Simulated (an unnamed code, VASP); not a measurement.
# Two plane-wave programs on LiCl

```
Li Cl
1.0
     0.00000    2.53311    2.53311
     2.53311    0.00000    2.53311
     2.53311    2.53311    0.00000
Li Cl
1 1
Cartesian
  0.0000 0.0000 0.0000
  2.5331 2.5331 2.5331
```

Alike in both runs: functional PBEsol; k mesh 8 × 8 × 8; occupations gaussian, width 0.02 eV; no spin polarisation.

The unnamed code relaxed the structure, and its values are those at the end. VASP's run is a single point on that final structure, the one shown.

|  | VASP | unnamed code |
| --- | --- | --- |
| version | VASP 6.6.1 | unnamed code |
| potentials or method | VASP PAW PBE potentials, release 64 (Li_sv, Cl), cutoff 750 eV | scalar-relativistic, plane waves, PAW |
| valence electrons in the cell | 10 | 10 |

|  | VASP | unnamed code | unnamed code less VASP |
| --- | --- | --- | --- |
| gap on the k mesh at the Fermi level (eV) | 6.35 | 6.34 | -0.002 |
| least direct gap on the mesh (eV) | 6.35 | 6.34 | -0.002 |
| pressure (GPa) | -0.1 | 0.0 | +0.06 |

VASP's potentials were made for PBE, not for PBEsol.
